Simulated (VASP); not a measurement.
MgBe:

```
Mg Be
1.0
     3.51055    0.00000    0.00000
     0.00000    3.51055    0.00000
     0.00000    0.00000    4.43588
Mg Be
2 2
Direct
  0.00000 0.50000 0.23510
  0.50000 0.00000 0.76490
  0.00000 0.00000 0.00000
  0.50000 0.50000 0.00000
```

```yaml
Program: VASP 6.6.1
Task: relaxation of cell and atoms
Functional: PBE
Potentials_or_basis: VASP PAW PBE potentials, release 64 (Mg, Be)
Cutoff: 600 eV
k_mesh: 6 × 6 × 4
Occupations: gaussian, width 0.1 eV
Spin: no spin polarisation
```

At the start: pressure 40.1 GPa; volume 13.67 Å³/atom.

Question: How do energy, volume and symmetry change on relaxing?

Answer: Over 27 steps the energy falls by 1505.3 meV/atom and the volume is 14.83 Å³/atom (+8.5 %); space group P4/nmm (No. 129, to 0.1 Å) before, P4/mmm (No. 123, to 0.1 Å).

The path:
| step | energy change (eV) | largest force (eV/Å) | pressure (GPa) | volume (Å³) |
| --- | --- | --- | --- | --- |
| 1 | 0.0000 | 6.1548 | 40.11 | 54.67 |
| 2 | -4.0243 | 0.9191 | -4.24 | 86.36 |
| 3 | -4.0446 | 1.2329 | -2.49 | 82.44 |
| 4 | -4.2620 | 1.1643 | -2.46 | 79.48 |
| 5 | -4.8376 | 0.7933 | -1.60 | 70.91 |
| 6 | -4.3423 | 1.2514 | 10.88 | 55.27 |
| 7 | -5.0071 | 0.3943 | -0.23 | 66.47 |
| 8 | -5.0323 | 0.0927 | 1.07 | 63.87 |
| 9 | -5.0330 | 0.1376 | 0.87 | 64.21 |
| 10 | -5.0392 | 0.0237 | -0.49 | 65.67 |
| 11 | -5.0392 | 0.0354 | -0.35 | 65.51 |
| 12 | -5.0470 | 0.0595 | -0.50 | 65.55 |
| 13 | -5.0853 | 0.1478 | -1.00 | 65.58 |
| 14 | -5.2473 | 0.4381 | -2.08 | 65.34 |
| 15 | -5.7140 | 0.5427 | -2.89 | 63.56 |
| 16 | -5.7826 | 0.2468 | 7.56 | 54.10 |
| 17 | -5.9231 | 0.4824 | -1.55 | 60.47 |
| 18 | -5.9566 | 0.2204 | 0.64 | 58.24 |
| 19 | -5.9826 | 0.0945 | 2.12 | 57.08 |
| 20 | -5.9656 | 0.0357 | 4.39 | 55.65 |
| 21 | -5.9898 | 0.0147 | 3.45 | 56.20 |
| 22 | -5.9912 | 0.0084 | 3.33 | 56.35 |
| 23 | -5.9912 | 0.0158 | 3.30 | 56.39 |
| 24 | -5.9940 | 0.0154 | 3.13 | 56.52 |
| 25 | -6.0015 | 0.0144 | 2.63 | 56.92 |
| 26 | -6.0128 | 0.0124 | 1.68 | 57.71 |
| 27 | -6.0211 | 0.0086 | -0.08 | 59.32 |

Final structure:
```cif
data_structure
_symmetry_space_group_name_H-M 'P 1'
_symmetry_Int_Tables_number 1
_cell_length_a 4.5627
_cell_length_b 4.5627
_cell_length_c 2.8493
_cell_angle_alpha 90.000
_cell_angle_beta 90.000
_cell_angle_gamma 90.000
_cell_volume 59.32
loop_
_atom_site_label
_atom_site_type_symbol
_atom_site_fract_x
_atom_site_fract_y
_atom_site_fract_z
_atom_site_occupancy
Mg1 Mg 0.00000 0.50000 0.50094 1
Mg2 Mg 0.50000 0.00000 0.49906 1
Be1 Be 0.00000 0.00000 0.00000 1
Be2 Be 0.50000 0.50000 0.00000 1
```

Caveat: a cell axis changed by over 15 % at a fixed basis, so the end point is rough.

Cost: the PBE cell relaxation behind this (4 atoms in its input) took 2.5 min (wall time) on one MPI rank of Intel Xeon 8481C. Launch command: `mpirun -np 1 vasp_std > vasp.out`. The host was shared, so the time is rough.
